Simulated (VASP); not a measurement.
A run of VASP 6.6.1 is set up as follows.

File INCAR:

```
SYSTEM = Nb2N
PREC = Accurate
ENCUT = 520
EDIFF = 1E-6
ISMEAR = 0
SIGMA = 0.1
LREAL = .FALSE.
LASPH = .TRUE.
NELM = 120
ALGO = Normal
ISIF = 2
LWAVE = .FALSE.
LCHARG = .TRUE.
LDIPOL = .TRUE.
IDIPOL = 3
DIPOL = 0.5 0.5 0.500
GGA = PE
IVDW = 12
LELF = .TRUE.
LVHAR = .TRUE.
LVACPOTAV = .TRUE.
NBANDS = 22
GGA_COMPAT = .FALSE.
NELMDL = -8
```

File KPOINTS:

```
regular mesh
0
G
  15 15 1
  0 0 0
```

POSCAR

```
Nb2N
1.0
    2.9900000000      0.0000000000      0.0000000000
   -1.4950000000      2.5894159573      0.0000000000
    0.0000000000      0.0000000000     30.0000000000
Nb N
2 1
Direct
    0.3333333333      0.6666666667      0.5377333333
    0.6666666667      0.3333333333      0.4622666667
    0.0000000000      0.0000000000      0.5000000000
```

Potentials or basis: VASP PAW PBE potentials, release 64 (Nb_sv, N).

Command:

```console
$ cat potpaw_PBE.64/Nb_sv/POTCAR potpaw_PBE.64/N/POTCAR > POTCAR
$ mpirun -np 1 vasp_std > vasp.out
```

Q: What does it give for the band gap on the k mesh?

A: Zero (an odd number of electrons rules out a gap without spin polarisation).

Q: What does it give for the largest force?

A: 1.485 eV/Å.

Forces in eV/Å, atoms in the order of the input:
```
Nb   0.000  0.000  1.485
Nb   0.000  0.000 -1.485
N    0.000  0.000  0.000
```

Time and hardware: the PBE+D3(BJ) single point behind this (3 atoms in its input) took 6.6 min of wall time on one MPI rank of Intel Xeon 8259CL. The host was shared, so the time is rough.
